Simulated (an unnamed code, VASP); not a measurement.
**One calculation of Re, two programs**

The input INCAR:

```
SYSTEM = Re
  ALGO = Fast
  EDIFF = 1E-6
  ENCUT = 520
  GGA = PS
  ISIF = 2
  ISMEAR = 0
  LASPH = .True.
  LCHARG = .True.
  LELF = .True.
  LREAL = .False.
  LVHAR = .True.
  LWAVE = .False.
  NBANDS = 38
  NELM = 80
  PREC = Accurate
  SIGMA = 0.1
```

File KPOINTS:

```
k-points
0
Gamma
  4 4 4
  0 0 0
```

POSCAR

```
Re
1.0
    4.9335961179      0.0000000000      0.0000000000
    0.0000000000      4.9335961179      0.0000000000
    0.0000000000      0.0000000000      4.9335961179
Re
8
Direct
    0.5000000000      0.5000000000      0.5000000000
    0.0000000000      0.0000000000      0.0000000000
    0.2500000000      0.0000000000      0.5000000000
    0.5000000000      0.2500000000      0.0000000000
    0.5000000000      0.7500000000      0.0000000000
    0.7500000000      0.0000000000      0.5000000000
    0.0000000000      0.5000000000      0.7500000000
    0.0000000000      0.5000000000      0.2500000000
```

Input for the unnamed code:

```yaml
crystal:
  lattice:
    - [4.9335961179, 0.0, 0.0]
    - [0.0, 4.9335961179, 0.0]
    - [0.0, 0.0, 4.9335961179]
  atoms:
    - { symbol: Re, position: [0.5, 0.5, 0.5] }
    - { symbol: Re, position: [0.0, 0.0, 0.0] }
    - { symbol: Re, position: [0.25, 0.0, 0.5] }
    - { symbol: Re, position: [0.5, 0.25, 0.0] }
    - { symbol: Re, position: [0.5, 0.75, 0.0] }
    - { symbol: Re, position: [0.75, 0.0, 0.5] }
    - { symbol: Re, position: [0.0, 0.5, 0.75] }
    - { symbol: Re, position: [0.0, 0.5, 0.25] }
basis:
  ecutwfc: 420
kpoints:
  mp_grid: { grid: [4, 4, 4] }
hamiltonian:
  xc: pbesol
scf:
  occupations: { method: gaussian, width: 0.1 }
  lower_state_search: "off"
output:
  forces: true
  stress: true
  eigenvalues: true
```

Alike in both runs: task single point; functional PBEsol; k mesh 4 × 4 × 4; occupations gaussian, width 0.1 eV; no spin polarisation.

|  | VASP | unnamed code |
| --- | --- | --- |
| version | VASP 6.6.1 | unnamed code |
| potentials or method | VASP PAW PBE potentials, release 64 (Re) | scalar-relativistic, plane waves, PAW |
| plane-wave cutoff (eV) | 520 | 420 |
| valence electrons in the cell | 56 | 120 |

VASP gave:

| Item | Value |
| --- | --- |
| gap on the k mesh at the Fermi level (eV) | none |
| pressure (GPa) | -5.5 |

Problem. What did the unnamed code give for the same quantities?

Solution. gap on the k mesh at the Fermi level (eV): none; pressure (GPa): -5.0.

VASP's potentials were made for PBE, not for PBEsol. A gap of «none» marks a metal or a gap that the smearing closes. With one functional, cell and mesh, what is left measures potentials, basis and numerics. VASP's potentials hold 56 valence electrons a cell and the unnamed code's 120, so a difference there can come from the potentials and not from the codes.

Neither program's run includes spin-orbit coupling.
